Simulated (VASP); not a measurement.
# Ti3Al (Fm-3m) in VASP: a series of runs

The runs below take Ti3Al through single point, relaxation of volume and atoms at fixed shape, with LDA.

All numbers are computed with VASP 6.6.1; they aren't measurements. Logs are shortened: lines on timing, memory, paths and dates and some standing lists are left out, and cuts for length are marked.

## (1) The cell of the first run

It takes space group Fm-3m (No. 225, cubic). Conventional cell: a = 6.301 Å, b = 6.301 Å, c = 6.301 Å, α = 90.00°, β = 90.00°, γ = 90.00°. Within 3.6 Å of Ti (site symmetry -43m) lie 4 Al at 2.73 Å and 10 Ti at 2.73 to 3.15 Å. Ti (site symmetry m-3m) has 8 Ti at 2.73 Å and 6 Al at 3.15 Å within 3.6 Å. Within 3.6 Å of Al (site symmetry m-3m) lie 14 Ti at 2.73 to 3.15 Å.

## (2) Single point, LDA

File INCAR:

```
  PREC = Accurate
  ENCUT = 500
  EDIFF = 1E-6
  ISMEAR = -1
  SIGMA = 0.1
  LREAL = False
  LASPH = True
  NELM = 120
  ALGO = Normal
  ISIF = 2
  LWAVE = False
  LCHARG = False
  NBANDS = 28
  GGA_COMPAT = False
```

File KPOINTS:

```
regular mesh
0
Gamma
  6 6 6
```

File POSCAR:

```
Ti3Al
1.0
    4.4554084421      0.0000000000      0.0000000000
    2.2277042211      3.8584968951      0.0000000000
    2.2277042211      1.2861656317      3.6378257596
Ti Al
3 1
Direct
    0.7500000000      0.7500000000      0.7500000000
    0.2500000000      0.2500000000      0.2500000000
    0.0000000000      0.0000000000      0.0000000000
    0.5000000000      0.5000000000      0.5000000000
```

Potentials or basis: VASP PAW LDA potentials, release 64 (Ti_sv, Al).

The run is started by

```
> cat potpaw_LDA.64/Ti_sv/POTCAR potpaw_LDA.64/Al/POTCAR > POTCAR
> mpirun -np 1 vasp_std > vasp.out
```

OUTCAR:

```text
PREC = Accurate
   ENCUT = 500
   EDIFF = 1E-6
   ISMEAR = -1
   LREAL = False
   LASPH = True
   NELM = 120
   ISIF = 2

 ion  position               nearest neighbor table
   1  0.750  0.750  0.750-   4 2.73   3 2.73   3 2.73   4 2.73   3 2.73   4 2.73   4 2.73   3 2.73

   2  0.250  0.250  0.250-   3 2.73   4 2.73   4 2.73   3 2.73   4 2.73   3 2.73   4 2.73   3 2.73

   3  0.000  0.000  0.000-   1 2.73   2 2.73   2 2.73   1 2.73   2 2.73   1 2.73   2 2.73   1 2.73

   4  0.500  0.500  0.500-   2 2.73   1 2.73   1 2.73   2 2.73   1 2.73   2 2.73   2 2.73   1 2.73

  LATTYP: Found a face centered cubic cell.
 ALAT       =     6.3008990448

  Lattice vectors:

 A1 = (   4.4554084421,   0.0000000000,   0.0000000000)
 A2 = (   2.2277042211,   3.8584968951,   0.0000000000)
 A3 = (   2.2277042211,   1.2861656317,   3.6378257596)

Analysis of symmetry for initial positions (statically):
=====================================================================
 Subroutine PRICEL returns:
 Original cell was already a primitive cell.

 Routine SETGRP: Setting up the symmetry group for a
 face centered cubic supercell.

 Subroutine GETGRP returns: Found 48 space group operations
 (whereof 48 operations were pure point group operations)
 out of a pool of 48 trial point group operations.

The static configuration has the point symmetry O_h .

Analysis of symmetry for dynamics (positions and initial velocities):
=====================================================================
 Subroutine PRICEL returns:
 Original cell was already a primitive cell.

 Routine SETGRP: Setting up the symmetry group for a
 face centered cubic supercell.

 Subroutine GETGRP returns: Found 48 space group operations
 (whereof 48 operations were pure point group operations)
 out of a pool of 48 trial point group operations.

The dynamic configuration has the point symmetry O_h .

 Subroutine INISYM returns: Found 48 space group operations
 (whereof 48 operations are pure point group operations),
 and found     1 'primitive' translations

----------------------------------------------------------------------------------------

                                     Primitive cell

  volume of cell :      62.5385

  direct lattice vectors                    reciprocal lattice vectors
     4.455408442  0.000000000  0.000000000     0.224446314 -0.129584140 -0.091629824
     2.227704221  3.858496895  0.000000000     0.000000000  0.259168279 -0.091629824
     2.227704221  1.286165632  3.637825760     0.000000000  0.000000000  0.274889471

  length of vectors
     4.455408442  4.455408442  4.455408442     0.274889471  0.274889471  0.274889471

  position of ions in fractional coordinates (direct lattice)
     0.750000000  0.750000000  0.750000000
     0.250000000  0.250000000  0.250000000
     0.000000000  0.000000000  0.000000000
     0.500000000  0.500000000  0.500000000

  ion indices of the primitive-cell ions
   primitive index   ion index
                 1           1
                 2           2
                 3           3
                 4           4

----------------------------------------------------------------------------------------

 KPOINTS: regular mesh

Automatic generation of k-mesh.
 Grid dimensions read from file:
 generate k-points for:    6    6    6

 Generating k-lattice:

  Cartesian coordinates                     Fractional coordinates (reciprocal lattice)
     0.037407719 -0.021597357 -0.015271637     0.166666667 -0.000000000 -0.000000000
     0.000000000  0.043194713 -0.015271637     0.000000000  0.166666667  0.000000000
     0.000000000  0.000000000  0.045814912     0.000000000  0.000000000  0.166666667

  Length of vectors
     0.045814912  0.045814912  0.045814912

  Shift w.r.t. Gamma in fractional coordinates (k-lattice)
     0.000000000  0.000000000  0.000000000

 Subroutine IBZKPT returns following result:
 ===========================================

 Found     16 irreducible k-points:

 Following reciprocal coordinates:
            Coordinates               Weight
  0.000000  0.000000  0.000000      1.000000
  0.166667 -0.000000 -0.000000      8.000000
  0.333333 -0.000000 -0.000000      8.000000
  0.500000 -0.000000 -0.000000      4.000000
  0.166667  0.166667 -0.000000      6.000000
  0.333333  0.166667 -0.000000     24.000000
[... 8 lines left out ...]
 -0.333333  0.333333  0.166667     24.000000
 -0.333333  0.500000  0.166667     12.000000
   k-points           NKPTS =     16   k-points in BZ     NKDIM =     16   number of bands    NBANDS=     28
   number of dos      NEDOS =    301   number of ions     NIONS =      4
   total plane-waves  NPLWV =  32768
   dimension x,y,z NGX =    32 NGY =   32 NGZ =   32
   dimension x,y,z NGXF=    64 NGYF=   64 NGZF=   64
   ions per type =               3   1
   NGX,Y,Z   is equivalent  to a cutoff of  11.94, 11.94, 11.94 a.u.
   NGXF,Y,Z  is equivalent  to a cutoff of  23.88, 23.88, 23.88 a.u.
 SYSTEM =  unknown system
   PREC   = accura    normal or accurate (medium, high low for compatibility)
   ISTART =      0    job   : 0-new  1-cont  2-samecut
   ICHARG =      2    charge: 1-file 2-atom 10-const
   ISPIN  =      1    spin polarized calculation?
   LNONCOLLINEAR =      F non collinear calculations
   LSORBIT =      F    spin-orbit coupling
   LASPH  =      T    aspherical Exc in radial PAW
   ENCUT  =  500.0 eV  36.75 Ry    6.06 a.u.   8.12  8.12  8.12*2*pi/ulx,y,z
   NELM   =    120;   NELMIN=  2; NELMDL= -5     # of ELM steps
   EDIFF  = 0.1E-05   stopping-criterion for ELM
   LREAL  =      F    real-space projection
   EDIFFG = 0.1E-04   stopping-criterion for IOM
   NSW    =      0    number of steps for IOM
   IBRION =     -1    ionic relax: 0-MD 1-quasi-New 2-CG
   NFREE  =      0    steps in history (QN), initial steepest desc. (CG)
   ISIF   =      2    stress and relaxation
   ISYM   =      2    0-nonsym 1-usesym 2-fastsym
   POTIM  = 0.5000    time-step for ionic-motion
   TEBEG  =    0.0;   TEEND  =   0.0 temperature during run
   PSTRESS=    0.0 pullay stress
   NELECT =      39.0000    total number of electrons
   NUPDOWN=      -1.0000    fix difference up-down
   EMIN   =  10.00;   EMAX   =-10.00  energy-range for DOS
   EFERMI =   0.00;   METHOD = LEGACY
   ISMEAR =    -1;   SIGMA  =   0.10  broadening in eV -4-tet -1-fermi 0-gaus
   EFERMI_NEDOS =   21; number of points for ismear=-14 and -15
   IALGO  =     38    algorithm
   IMIX   =      4    mixing-type and parameters
     AMIX     =   0.40;   BMIX     =  1.00
     AMIX_MAG =   1.60;   BMIX_MAG =  1.00
  volume/ion in A,a.u.               =      15.63       105.51
  Fermi-wavevector in a.u.,A,eV,Ry     =   1.398665  2.643094 26.616601  1.956265
  Thomas-Fermi vector in A             =   2.521801
   LORBIT       =      0    0 simple, 1 ext, 2 COOP (PROOUT), +10 PAW based schemes
   GGA     = CA    functional components
   LHFCALC =     F    Hartree Fock is set to
   AEXX    =    0.0000 exact exchange contribution
   IVDW    =     0    specifies the selected vdW correction
   LEPSILON=     F    determine dielectric tensor
   LRPA    =     F    only Hartree local field effects (RPA)
 non-spin polarized calculation
  energy-cutoff  :      500.00
  volume of cell :       62.54
 maximum number of plane-waves:      1600
   NGX = 17   NGY = 17   NGZ = 17

 number of electron      39.0000020 magnetization

 Free energy of the ion-electron system (eV)
  ---------------------------------------------------
  ext. energy  EPLUGINS =         0.00000000
  ---------------------------------------------------
  free energy    TOTEN  =       -30.57790929 eV

  energy without entropy =      -30.36400735  energy(sigma->0) =      -30.47095832

 E-fermi :   8.6472     XC(G=0): -11.8648

 val. band max:        8.6430640929   @ k =  -0.3333   0.5000   0.1667
 cond. band min:       8.6823426008   @ k =   0.5000   0.3333   0.0000
 fundamental gap:      0.0392785079
 Fermi energy:         8.6471868312

 k-point     1 :       0.0000    0.0000    0.0000
  band No.  band energies     occupation
      1     -47.1043      2.00000
      2     -47.0004      2.00000
      3     -46.7528      2.00000
      4     -23.7986      2.00000
      5     -23.7986      2.00000
      6     -23.7986      2.00000
[... 20 lines left out ...]
     27      11.9853      0.00000
     28      11.9853      0.00000

 k-point     2 :       0.1667   -0.0000   -0.0000
  band No.  band energies     occupation
      1     -47.0928      2.00000
      2     -47.0038      2.00000
      3     -46.7611      2.00000
      4     -23.8643      2.00000
      5     -23.8416      2.00000
      6     -23.8416      2.00000
[... 20 lines left out ...]
     27      12.0152      0.00000
     28      12.0152      0.00000

 k-point     3 :       0.3333   -0.0000   -0.0000
  band No.  band energies     occupation
      1     -47.0651      2.00000
      2     -47.0137      2.00000
      3     -46.7794      2.00000
      4     -23.8829      2.00000
      5     -23.8829      2.00000
      6     -23.8754      2.00000
[... 20 lines left out ...]
     27      11.8319      0.00000
     28      11.8319      0.00000

 k-point     4 :       0.5000   -0.0000   -0.0000
  band No.  band energies     occupation
      1     -47.0426      2.00000
      2     -47.0263      2.00000
      3     -46.7895      2.00000
      4     -23.8985      2.00000
      5     -23.8985      2.00000
      6     -23.8526      2.00000
[... 330 lines left out ...]
     27      11.7954      0.00000
     28      12.0081      0.00000

 k-point    15 :      -0.3333    0.3333    0.1667
  band No.  band energies     occupation
      1     -47.0305      2.00000
      2     -47.0262      2.00000
      3     -46.8021      2.00000
      4     -23.9956      2.00000
      5     -23.8820      2.00000
      6     -23.8636      2.00000
[... 20 lines left out ...]
     27      11.6028      0.00000
     28      11.8476      0.00000

 k-point    16 :      -0.3333    0.5000    0.1667
  band No.  band energies     occupation
      1     -47.0305      2.00000
      2     -47.0217      2.00000
      3     -46.8065      2.00000
      4     -24.0196      2.00000
      5     -23.9404      2.00000
      6     -23.8079      2.00000
[... 20 lines left out ...]
     27      11.4098      0.00000
     28      11.6564      0.00000

------------------------ aborting loop because EDIFF is reached ----------------------------------------

  FORCE on cell =-STRESS in cart. coord.  units (eV):
  Direction    XX          YY          ZZ          XY          YZ          ZX
  --------------------------------------------------------------------------------------
  -------------------------------------------------------------------------------------
  Total       -0.0189628     -0.0189628     -0.0189628     -0.0000000     -0.0000000     -0.0000000
  in kB       -0.4858085     -0.4858085     -0.4858085     -0.0000000     -0.0000000     -0.0000000
  external PRESSURE =      -0.4858085 kB  Pullay stress =       0.0000000 kB

 VOLUME and BASIS-vectors are now :
 -----------------------------------------------------------------------------
  energy-cutoff  :      500.00
  volume of cell :       62.54
      direct lattice vectors                 reciprocal lattice vectors
     4.455408442  0.000000000  0.000000000     0.224446314 -0.129584140 -0.091629824
     2.227704221  3.858496895  0.000000000     0.000000000  0.259168279 -0.091629824
     2.227704221  1.286165632  3.637825760     0.000000000  0.000000000  0.274889471

 POSITION                                       TOTAL-FORCE (eV/Angst)
 -----------------------------------------------------------------------------------
      6.68311      3.85850      2.72837         0.000000      0.000000     -0.000000
      2.22770      1.28617      0.90946        -0.000000     -0.000000     -0.000000
      0.00000      0.00000      0.00000        -0.000000      0.000000      0.000000
      4.45541      2.57233      1.81891        -0.000000      0.000000      0.000000
 -----------------------------------------------------------------------------------
    total drift:                                0.000000      0.000000     -0.000000

  FREE ENERGIE OF THE ION-ELECTRON SYSTEM (eV)
  ---------------------------------------------------
  free  energy   TOTEN  =       -30.5779092942 eV

  energy  without entropy=      -30.3640073498  energy(sigma->0) =      -30.47095832
```

Wall time 20 s (1 thread of Intel Xeon 8481C, shared host); peak memory 0.16 GiB.

What came out:

- Free energy: -30.5779 eV
- Pressure: 0.0 GPa
- Band gap on the k mesh: zero (an odd number of electrons rules out a gap without spin polarisation)

## (3) Relaxation of volume and atoms at fixed shape, LDA

This run uses another cell than the first one, of 16.88 Å³/atom.

File INCAR:

```
SYSTEM = Ti3Al
ALGO = Normal
EDIFF = 1E-7
EDIFFG = -0.01
ENCUT = 500
GGA = CA
GGA_COMPAT = .FALSE.
IBRION = 2
ISIF = 8
ISMEAR = -1
LASPH = .TRUE.
LCHARG = .FALSE.
LREAL = .FALSE.
LWAVE = .FALSE.
NELM = 120
NELMIN = 4
NSW = 80
PREC = Accurate
SIGMA = 0.1
```

File KPOINTS:

```
k-points
0
G
  6 6 6
  0 0 0
```

File POSCAR:

```
Ti3Al
1.0
    4.5704290000      0.0000000000      0.0000000000
    2.2852145000      3.9581076202      0.0000000000
    2.2852145000      1.3193692067      3.7317396519
Ti Al
3 1
Direct
    0.7500000000      0.7500000000      0.7500000000
    0.2500000000      0.2500000000      0.2500000000
    0.0000000000      0.0000000000      0.0000000000
    0.5000000000      0.5000000000      0.5000000000
```

Potentials or basis: VASP PAW LDA potentials, release 64 (Ti_sv, Al).

The run is started by

```
> cat potpaw_LDA.64/Ti_sv/POTCAR potpaw_LDA.64/Al/POTCAR > POTCAR
> mpirun -np 1 vasp_std > vasp.out
```

OUTCAR:

```text
SYSTEM = Ti3Al
   EDIFF = 1E-7
   EDIFFG = -0.01
   ENCUT = 500
   GGA = CA
   IBRION = 2
   ISIF = 8
   ISMEAR = -1
   LASPH = .TRUE.
   LREAL = .FALSE.
   NELM = 120
   NELMIN = 4
   NSW = 80
   PREC = Accurate

 ion  position               nearest neighbor table
   1  0.750  0.750  0.750-   4 2.80   3 2.80   4 2.80   3 2.80   3 2.80   4 2.80   4 2.80   3 2.80

   2  0.250  0.250  0.250-   3 2.80   4 2.80   4 2.80   3 2.80   4 2.80   3 2.80   3 2.80   4 2.80

   3  0.000  0.000  0.000-   1 2.80   2 2.80   2 2.80   1 2.80   2 2.80   1 2.80   1 2.80   2 2.80

   4  0.500  0.500  0.500-   2 2.80   1 2.80   2 2.80   1 2.80   1 2.80   2 2.80   2 2.80   1 2.80

  LATTYP: Found a face centered cubic cell.
 ALAT       =     6.4635626777
[... 183 lines left out ...]
  --------------------------------------------------------------------------------------
  -------------------------------------------------------------------------------------
  Total       -3.5186805     -3.5186805     -3.5186805      0.0000000      0.0000000     -0.0000000
  in kB      -83.5092372    -83.5092372    -83.5092372      0.0000000      0.0000000     -0.0000000
  external PRESSURE =     -83.5092372 kB  Pullay stress =       0.0000000 kB
[... 63 lines left out ...]
--------------------------------------- Ionic step        3  -------------------------------------------

 number of electron      38.9999993 magnetization

 Free energy of the ion-electron system (eV)
  ---------------------------------------------------
  ext. energy  EPLUGINS =         0.00000000
  ---------------------------------------------------
  free energy    TOTEN  =       -30.57965774 eV

  energy without entropy =      -30.36561946  energy(sigma->0) =      -30.47263860

 E-fermi :   8.6418     XC(G=0): -11.8625

 val. band max:        8.6378554489   @ k =  -0.3333   0.5000   0.1667
 cond. band min:       8.6769822615   @ k =   0.5000   0.3333  -0.0000
 fundamental gap:      0.0391268126
 Fermi energy:         8.6417808072

 k-point     1 :       0.0000    0.0000    0.0000
  band No.  band energies     occupation
      1     -47.1108      2.00000
      2     -47.0072      2.00000
      3     -46.7597      2.00000
      4     -23.8049      2.00000
      5     -23.8049      2.00000
      6     -23.8049      2.00000
[... 436 lines left out ...]
  FREE ENERGIE OF THE ION-ELECTRON SYSTEM (eV)
  ---------------------------------------------------
  free  energy   TOTEN  =       -30.5796577383 eV

  energy  without entropy=      -30.3656194575  energy(sigma->0) =      -30.47263860

 reached required accuracy - stopping structural energy minimisation
```

OSZICAR:

```text
N       E                     dE             d eps       ncg     rms          rms(c)
DAV:   1     0.432221810867E+03    0.43222E+03   -0.19526E+04   736   0.189E+03
DAV:   2     0.149907049114E+02   -0.41723E+03   -0.41461E+03   750   0.555E+02
DAV:   3    -0.302619275013E+02   -0.45253E+02   -0.44747E+02  1441   0.157E+02
[... 40 lines left out ...]
DAV:  10    -0.305796431951E+02   -0.29271E-03   -0.95380E-04   993   0.208E-01    0.240E-02
DAV:  11    -0.305796536660E+02   -0.10471E-04   -0.79639E-05  1094   0.656E-02    0.258E-02
DAV:  12    -0.305796577241E+02   -0.40581E-05   -0.14428E-05   879   0.330E-02    0.653E-03
DAV:  13    -0.305796577459E+02   -0.21812E-07   -0.22983E-06   980   0.139E-02    0.142E-03
DAV:  14    -0.305796577383E+02    0.76261E-08   -0.10346E-07   496   0.362E-03
   3 F= -.30579658E+02 E0= -.30472639E+02  d E =-.137138E+00
```

CONTCAR:

```text
Ti3Al
   1.00000000000000
     4.4561351406045926    0.0000000000000000    0.0000000000000000
     2.2280675703022963    3.8591262344668378    0.0000000000000000
     2.2280675703022963    1.2863754114564463    3.6384191064819387
  Ti              Al
     3     1
Direct
     0.7500000000000000    0.7500000000000000    0.7500000000000000
     0.2500000000000000    0.2500000000000000    0.2500000000000000
     0.0000000000000000    0.0000000000000000    0.0000000000000000
     0.5000000000000000    0.5000000000000000    0.5000000000000000

  0.00000000E+00  0.00000000E+00  0.00000000E+00
  0.00000000E+00  0.00000000E+00  0.00000000E+00
  0.00000000E+00  0.00000000E+00  0.00000000E+00
  0.00000000E+00  0.00000000E+00  0.00000000E+00
```

Wall time 3.2 min (1 thread of Intel Xeon (Emerald Rapids), shared host); peak memory 0.18 GiB.

Results:

```
Free energy                           : -30.5797 eV
Relaxed volume                        : 15.64 Å³/atom
Relaxed cell                          : a = 4.456 Å, b = 4.456 Å, c = 4.456 Å, α = 60.00°, β = 60.00°, γ = 60.00°
Space group after relaxing (to 0.1 Å) : Fm-3m (No. 225)
Energy gained by relaxing             : 34.3 meV/atom
Ionic steps                           : 3
Pressure after relaxing               : -0.1 GPa
Band gap on the k mesh                : zero (an odd number of electrons rules out a gap without spin polarisation)
```

The path:
```
step  energy change (eV)  largest force (eV/Å)  pressure (GPa)  volume (Å³)
   1              0.0000                0.0000           -8.35        67.51
   2             -0.0642                0.0000            7.46        59.27
   3             -0.1371                0.0000           -0.06        62.57
```

Final structure:
```cif
data_structure
_symmetry_space_group_name_H-M 'P 1'
_symmetry_Int_Tables_number 1
_cell_length_a 4.4561
_cell_length_b 4.4561
_cell_length_c 4.4561
_cell_angle_alpha 60.000
_cell_angle_beta 60.000
_cell_angle_gamma 60.000
_cell_volume 62.57
loop_
_atom_site_label
_atom_site_type_symbol
_atom_site_fract_x
_atom_site_fract_y
_atom_site_fract_z
_atom_site_occupancy
Ti1 Ti 0.75000 0.75000 0.75000 1
Ti2 Ti 0.25000 0.25000 0.25000 1
Ti3 Ti 0.00000 0.00000 0.00000 1
Al1 Al 0.50000 0.50000 0.50000 1
```

Levels at points of the mesh, in eV from the Fermi level:
| k point | band 17 | band 18 | band 19 | band 20 | band 21 | band 22 | band 23 |
| --- | --- | --- | --- | --- | --- | --- | --- |
| (0.00, 0.00, 0.00) | -1.80 | -1.80 | 0.06 | 0.06 | 0.06 | 2.43 | 2.43 |
| (0.50, 0.00, 0.00) | -0.41 | -0.35 | -0.35 | -0.02 | -0.02 | 0.89 | 1.05 |
| (0.50, 0.50, 0.00) | -0.51 | -0.51 | -0.17 | -0.15 | -0.15 | 1.14 | 1.34 |

The gap in the log of VASP goes by the Fermi energy; the results here count the filled bands.